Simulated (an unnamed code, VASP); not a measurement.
**HgS: VASP beside the unnamed code**

File INCAR:

```
SYSTEM = HgS
PREC = Accurate
ENCUT = 450
EDIFF = 1E-7
ISMEAR = 0
SIGMA = 0.01
LREAL = .False.
LASPH = .True.
NELM = 120
ALGO = Normal
ISIF = 2
LWAVE = .False.
LCHARG = .False.
GGA = CA
IBRION = 2
NSW = 100
EDIFFG = -0.002
GGA_COMPAT = .False.
NELMIN = 4
```

File KPOINTS:

```
Automatic mesh
0
Gamma
  6 6 2
  0 0 0
```

File POSCAR:

```
HgS
1.0
    4.0157817378      0.0000000000      0.0000000000
   -2.0078908689      3.4777690010      0.0000000000
    0.0000000000      0.0000000000      9.2372974539
Hg S
3 3
Direct
    0.6885285228      0.0000000000      0.6666666667
    0.0000000000      0.6885285228      0.3333333333
    0.3114714772      0.3114714772      0.0000000000
    0.5173642894      0.0000000000      0.1666666667
    0.0000000000      0.5173642894      0.8333333333
    0.4826357106      0.4826357106      0.5000000000
```

Input for the unnamed code:

```yaml
crystal:
  lattice:
    - [4.01578173785, 0.0, 0.0]
    - [-2.00789086892, 3.47776900103, 0.0]
    - [0.0, 0.0, 9.23729745393]
  atoms:
    - { symbol: Hg, position: [0.688528522776, 0.0, 0.666666666667] }
    - { symbol: Hg, position: [0.0, 0.688528522776, 0.333333333333] }
    - { symbol: Hg, position: [0.311471477224, 0.311471477224, 0.0] }
    - { symbol: S, position: [0.517364289412, 0.0, 0.166666666667] }
    - { symbol: S, position: [0.0, 0.517364289412, 0.833333333333] }
    - { symbol: S, position: [0.482635710588, 0.482635710588, 0.5] }
kpoints:
  mp_grid: { grid: [6, 6, 2] }
scf:
  occupations: { method: fixed }
hamiltonian:
  xc: lda
  pseudopotentials: { kind: paw }
relax:
  f_tol: 0.002
  max_steps: 80
output:
  forces: true
  stress: true
  write_density: true
  write_potential: true
  elf: true
  volumetric_format: npy
```

Change from the starting cell: volume scaled by 0.985, atoms relaxed by PAW.

Alike in both runs: task relaxation of the atoms; functional LDA; k mesh 6 × 6 × 2; no spin polarisation.

|  | VASP | unnamed code |
| --- | --- | --- |
| version | VASP 6.6.1 | unnamed code |
| potentials or method | VASP PAW LDA potentials, release 64 (Hg, S) | PAW with the unnamed code's default frozen-core files, scalar-relativistic |
| plane-wave cutoff (eV) | 450 | 420 |
| occupations | gaussian, width 0.01 eV | fixed |
| valence electrons in the cell | 54 | 78 |

```csv
,VASP,unnamed code,unnamed code less VASP
"gap on the k mesh at the Fermi level, each at its own relaxed structure (eV)",0.88,0.97,+0.085
```

LDA's correlation is that of Perdew and Zunger in VASP and of Perdew and Wang (1992) in the unnamed code. VASP's potentials hold 54 valence electrons a cell and the unnamed code's 78, so a difference there can come from the potentials and not from the codes. The unnamed code's warnings: stress scf threshold loose.

Spin-orbit coupling is off throughout.

How long it took:

|  | VASP | unnamed code |
| --- | --- | --- |
| wall time | not given | 13 s |
| run on | 1 core | 2 threads |
| processor | AMD EPYC 9R45 (Zen 5) | Arm Neoverse V2 |
| launch command | `mpirun -np 1 vasp_std > vasp.out` | `dft run input.yaml --threads 2 --pin off --max-ram 6144MiB --backend cpu --events-out ev --progress --plain --runs-dir out` |

Each time is that of a single run on a shared host, so it is rough. The unnamed code's time covers its whole relaxation, of 5 steps. The unnamed code was a development build. These times show the scale of the cost.
